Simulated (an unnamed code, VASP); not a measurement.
# NaH: VASP beside the unnamed code

INCAR

```
SYSTEM = NaH
PREC = Accurate
ENCUT = 520
EDIFF = 1E-6
ISMEAR = 0
SIGMA = 0.05
LREAL = .FALSE.
LASPH = .TRUE.
NELM = 80
ALGO = Normal
ISIF = 2
LWAVE = .FALSE.
LCHARG = .TRUE.
GGA = CA
LELF = .TRUE.
LVHAR = .TRUE.
NBANDS = 11
```

Contents of KPOINTS:

```
regular mesh
0
G
  12 12 12
  0 0 0
```

The input POSCAR:

```
NaH
1.0
    2.9662700307      0.1853918769      0.1853918769
    0.1853918769      2.9662700307      0.1853918769
    0.1853918769      0.1853918769      2.9662700307
Na H
1 1
Direct
    0.0000000000      0.0000000000      0.0000000000
    0.5000000000      0.5000000000      0.5000000000
```

Input for the unnamed code:

```yaml
crystal:
  lattice:
    - [2.9662700307, 0.1853918769, 0.1853918769]
    - [0.1853918769, 2.9662700307, 0.1853918769]
    - [0.1853918769, 0.1853918769, 2.9662700307]
  atoms:
    - { symbol: Na, position: [0.0, 0.0, 0.0] }
    - { symbol: H, position: [0.5, 0.5, 0.5] }
basis:
  ecutwfc: 420
kpoints:
  mp_grid: { grid: [12, 12, 12] }
hamiltonian:
  xc: lda
scf:
  occupations: { method: gaussian, width: 0.05 }
output:
  forces: true
  stress: true
  eigenvalues: true
```

Alike in both runs: task single point; functional LDA; k mesh 12 × 12 × 12; occupations gaussian, width 0.05 eV; no spin polarisation.

```csv
,VASP,unnamed code
version,VASP 6.6.1,unnamed code
potentials or method,"VASP PAW LDA potentials, release 64 (Na_pv, H)","scalar-relativistic, plane waves, PAW"
plane-wave cutoff (eV),520,420
valence electrons in the cell,8,10
```

|  | VASP | unnamed code | unnamed code less VASP |
| --- | --- | --- | --- |
| gap on the k mesh at the Fermi level (eV) | 0.99 | 0.99 | +0.003 |
| least direct gap on the mesh (eV) | 4.19 | 4.19 | +0.003 |
| pressure (GPa) | -1.6 | -1.5 | +0.06 |
| traceless stress, the component that is largest in VASP (GPa) | 1.25 | 1.26 | +0.007 |

LDA's correlation is that of Perdew and Zunger in VASP and of Perdew and Wang (1992) in the unnamed code. VASP's potentials hold 8 valence electrons a cell and the unnamed code's 10, so a difference there can come from the potentials and not from the codes.

Cost of the runs:

- unnamed code: 2.5 s of wall time on 1 thread (processor not recorded), started by `dft run input.yaml --threads 1 --pin off --max-ram 1228MiB --backend cpu --events-out ev --progress --plain --runs-dir out`.

Each time is that of a single run on a host shared with other jobs, which can slow it. A time includes anything else that the run computed. The unnamed code was a development build.
